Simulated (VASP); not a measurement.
# C (Fd-3m) in VASP: single point with LDA

Aim: the single point of C with LDA.

All numbers are computed with VASP 6.6.1; they aren't measurements. Logs are shortened: lines on timing, memory, paths and dates and some standing lists are left out, and cuts for length are marked.

### 1 The cell of the first run

Symmetry: Fd-3m, No. 227, cubic system. The conventional cell has a = 3.532 Å, b = 3.532 Å, c = 3.532 Å, α = 90.00°, β = 90.00°, γ = 90.00°. Within 2.0 Å of C (site symmetry -43m) lie 4 C at 1.53 Å.

### 2 Single point, LDA

INCAR reads:

```
PREC = Accurate
ENCUT = 600
EDIFF = 1E-6
ISMEAR = 0
SIGMA = 0.01
LREAL = False
LASPH = True
NELM = 120
ALGO = Normal
ISIF = 2
LWAVE = False
LCHARG = False
NBANDS = 26
GGA_COMPAT = False
```

KPOINTS reads:

```
Automatic mesh
0
Gamma
  6 6 6
```

POSCAR reads:

```
C
1.0
    3.5316208725      0.0000000000      0.0000000000
    0.0000000000      3.5316208725      0.0000000000
    0.0000000000      0.0000000000      3.5316208725
C
8
Direct
    0.0000000000      0.0000000000      0.0000000000
    0.0000000000      0.5000000000      0.5000000000
    0.5000000000      0.0000000000      0.5000000000
    0.5000000000      0.5000000000      0.0000000000
    0.2500000000      0.2500000000      0.2500000000
    0.2500000000      0.7500000000      0.7500000000
    0.7500000000      0.2500000000      0.7500000000
    0.7500000000      0.7500000000      0.2500000000
```

Potentials or basis: VASP PAW LDA potentials, release 64 (C).

Launch:

```
> cat potpaw_LDA.64/C/POTCAR > POTCAR
> mpirun -np 1 vasp_std > vasp.out
```

OUTCAR:

```text
PREC = Accurate
   ENCUT = 600
   EDIFF = 1E-6
   ISMEAR = 0
   LREAL = False
   LASPH = True
   NELM = 120
   ISIF = 2

 ion  position               nearest neighbor table
   1  0.000  0.000  0.000-   5 1.53   6 1.53   7 1.53   8 1.53
   2  0.000  0.500  0.500-   5 1.53   6 1.53   7 1.53   8 1.53
   3  0.500  0.000  0.500-   5 1.53   6 1.53   7 1.53   8 1.53
   4  0.500  0.500  0.000-   5 1.53   6 1.53   7 1.53   8 1.53
   5  0.250  0.250  0.250-   1 1.53   2 1.53   3 1.53   4 1.53
   6  0.250  0.750  0.750-   1 1.53   2 1.53   3 1.53   4 1.53
   7  0.750  0.250  0.750-   1 1.53   2 1.53   3 1.53   4 1.53
   8  0.750  0.750  0.250-   1 1.53   2 1.53   3 1.53   4 1.53

  LATTYP: Found a simple cubic cell.
 ALAT       =     3.5316208725

  Lattice vectors:

 A1 = (   3.5316208725,   0.0000000000,   0.0000000000)
 A2 = (   0.0000000000,   3.5316208725,   0.0000000000)
 A3 = (   0.0000000000,   0.0000000000,   3.5316208725)

Analysis of symmetry for initial positions (statically):
=====================================================================
 Subroutine PRICEL returns following result:

  LATTYP: Found a face centered cubic cell.
 ALAT       =     3.5316208725

  Lattice vectors:

 A1 = (   1.7658104363,  -1.7658104363,   0.0000000000)
 A2 = (   1.7658104363,   0.0000000000,   1.7658104363)
 A3 = (   0.0000000000,  -1.7658104363,   1.7658104363)

   4 primitive cells build up your supercell.

 Routine SETGRP: Setting up the symmetry group for a
 simple cubic supercell.

 Subroutine GETGRP returns: Found 48 space group operations
 (whereof 24 operations were pure point group operations)
 out of a pool of 48 trial point group operations.

The static configuration has the point symmetry T_d .
 The point group associated with its full space group is O_h .

Analysis of symmetry for dynamics (positions and initial velocities):
=====================================================================
 Subroutine PRICEL returns following result:

  LATTYP: Found a face centered cubic cell.
 ALAT       =     3.5316208725

  Lattice vectors:

 A1 = (   1.7658104363,  -1.7658104363,   0.0000000000)
[... 106 lines left out ...]
   ENCUT  =  600.0 eV  44.10 Ry    6.64 a.u.   7.05  7.05  7.05*2*pi/ulx,y,z
   NELM   =    120;   NELMIN=  2; NELMDL= -5     # of ELM steps
   EDIFF  = 0.1E-05   stopping-criterion for ELM
   LREAL  =      F    real-space projection
   EDIFFG = 0.1E-04   stopping-criterion for IOM
   NSW    =      0    number of steps for IOM
   IBRION =     -1    ionic relax: 0-MD 1-quasi-New 2-CG
   NFREE  =      0    steps in history (QN), initial steepest desc. (CG)
   ISIF   =      2    stress and relaxation
   ISYM   =      2    0-nonsym 1-usesym 2-fastsym
   POTIM  = 0.5000    time-step for ionic-motion
   TEBEG  =    0.0;   TEEND  =   0.0 temperature during run
   PSTRESS=    0.0 pullay stress
   NELECT =      32.0000    total number of electrons
   NUPDOWN=      -1.0000    fix difference up-down
   EMIN   =  10.00;   EMAX   =-10.00  energy-range for DOS
   EFERMI =   0.00;   METHOD = LEGACY
   ISMEAR =     0;   SIGMA  =   0.01  broadening in eV -4-tet -1-fermi 0-gaus
   EFERMI_NEDOS =   21; number of points for ismear=-14 and -15
   IALGO  =     38    algorithm
   IMIX   =      4    mixing-type and parameters
     AMIX     =   0.40;   BMIX     =  1.00
     AMIX_MAG =   1.60;   BMIX_MAG =  1.00
  volume/ion in A,a.u.               =       5.51        37.16
  Fermi-wavevector in a.u.,A,eV,Ry     =   1.471694  2.781098 29.468616  2.165882
  Thomas-Fermi vector in A             =   2.586799
   LORBIT       =      0    0 simple, 1 ext, 2 COOP (PROOUT), +10 PAW based schemes
   GGA     = CA    functional components
   LHFCALC =     F    Hartree Fock is set to
   AEXX    =    0.0000 exact exchange contribution
   IVDW    =     0    specifies the selected vdW correction
   LEPSILON=     F    determine dielectric tensor
   LRPA    =     F    only Hartree local field effects (RPA)
 non-spin polarized calculation
 Gauss-broadening in eV      SIGMA  =   0.01
  energy-cutoff  :      600.00
  volume of cell :       44.05
 maximum number of plane-waves:      1492
   NGX = 15   NGY = 15   NGZ = 15

 number of electron      32.0000004 magnetization

 Free energy of the ion-electron system (eV)
  ---------------------------------------------------
  ext. energy  EPLUGINS =         0.00000000
  ---------------------------------------------------
  free energy    TOTEN  =       -81.00815778 eV

  energy without entropy =      -81.00815778  energy(sigma->0) =      -81.00815778

 E-fermi :  10.2245     XC(G=0): -13.6437

 val. band max:       10.1610987055   @ k =   0.0000   0.0000   0.0000
 cond. band min:      14.3587700297   @ k =   0.3333   0.0000   0.0000
 fundamental gap:      4.1976713242
 Fermi energy:        10.2245144041

 k-point     1 :       0.0000    0.0000    0.0000
  band No.  band energies     occupation
      1     -11.5563      2.00000
      2      -2.6595      2.00000
      3      -2.6595      2.00000
      4      -2.6595      2.00000
      5      -2.6595      2.00000
      6      -2.6595      2.00000
[... 569 lines left out ...]
     25      19.5826      0.00000
     26      19.5826      0.00000

------------------------ aborting loop because EDIFF is reached ----------------------------------------

  FORCE on cell =-STRESS in cart. coord.  units (eV):
  Direction    XX          YY          ZZ          XY          YZ          ZX
  --------------------------------------------------------------------------------------
  -------------------------------------------------------------------------------------
  Total        0.2420534      0.2420534      0.2420534      0.0000000     -0.0000000     -0.0000000
  in kB        8.8043938      8.8043938      8.8043938      0.0000000     -0.0000000     -0.0000000
  external PRESSURE =       8.8043938 kB  Pullay stress =       0.0000000 kB

 VOLUME and BASIS-vectors are now :
 -----------------------------------------------------------------------------
  energy-cutoff  :      600.00
  volume of cell :       44.05
      direct lattice vectors                 reciprocal lattice vectors
     3.531620873  0.000000000  0.000000000     0.283156102  0.000000000  0.000000000
     0.000000000  3.531620873  0.000000000     0.000000000  0.283156102  0.000000000
     0.000000000  0.000000000  3.531620873     0.000000000  0.000000000  0.283156102

 POSITION                                       TOTAL-FORCE (eV/Angst)
 -----------------------------------------------------------------------------------
      0.00000      0.00000      0.00000         0.000000     -0.000000      0.000000
      0.00000      1.76581      1.76581         0.000000     -0.000000     -0.000000
      1.76581      0.00000      1.76581         0.000000      0.000000     -0.000000
      1.76581      1.76581      0.00000         0.000000     -0.000000      0.000000
      0.88291      0.88291      0.88291        -0.000000     -0.000000     -0.000000
      0.88291      2.64872      2.64872        -0.000000      0.000000     -0.000000
      2.64872      0.88291      2.64872        -0.000000      0.000000     -0.000000
      2.64872      2.64872      0.88291         0.000000      0.000000      0.000000
 -----------------------------------------------------------------------------------
    total drift:                                0.000000      0.000000      0.000000

  FREE ENERGIE OF THE ION-ELECTRON SYSTEM (eV)
  ---------------------------------------------------
  free  energy   TOTEN  =       -81.0081577788 eV

  energy  without entropy=      -81.0081577788  energy(sigma->0) =      -81.00815778
```

OSZICAR:

```text
N       E                     dE             d eps       ncg     rms          rms(c)
DAV:   1     0.742115113443E+02    0.74212E+02   -0.18773E+04  1040   0.136E+03
DAV:   2    -0.788415747897E+02   -0.15305E+03   -0.14397E+03  1388   0.246E+02
DAV:   3    -0.844280906846E+02   -0.55865E+01   -0.55438E+01  1348   0.413E+01
DAV:   4    -0.844757920521E+02   -0.47701E-01   -0.47637E-01  1302   0.437E+00
DAV:   5    -0.844765600305E+02   -0.76798E-03   -0.76765E-03  1354   0.523E-01    0.118E+01
DAV:   6    -0.819037575939E+02    0.25728E+01   -0.17314E+00  1166   0.692E+00    0.682E+00
DAV:   7    -0.810090459833E+02    0.89471E+00   -0.19563E+00  1218   0.752E+00    0.150E+00
DAV:   8    -0.810082100129E+02    0.83597E-03   -0.41612E-02  1294   0.115E+00    0.668E-02
DAV:   9    -0.810081491413E+02    0.60872E-04   -0.43711E-04  1260   0.129E-01    0.327E-02
DAV:  10    -0.810081578742E+02   -0.87330E-05   -0.13537E-05  1302   0.212E-02    0.321E-03
DAV:  11    -0.810081577788E+02    0.95406E-07   -0.38529E-07   866   0.384E-03
   1 F= -.81008158E+02 E0= -.81008158E+02  d E =-.268361E-21
```

stdout:

```text
POSCAR found type information on POSCAR C
 POSCAR found :  1 types and       8 ions
 scaLAPACK will be used
 LDA part: xc-table for (Slater(with rela. corr.)+CA(PZ))
 , standard interpolation
 POSCAR, INCAR and KPOINTS ok, starting setup
 FFT: planning ... GRIDC
 FFT: planning ... GRID_SOFT
 FFT: planning ... GRID
 WAVECAR not read
 entering main loop
```

It took 9.7 s on 1 thread of Intel Xeon 8481C, shared host; peak memory 0.14 GiB.

What came out:

```
Free energy            : -81.0082 eV
Pressure               : 0.9 GPa
Band gap on the k mesh : 4.20 eV
```

A k mesh can miss the band edges.
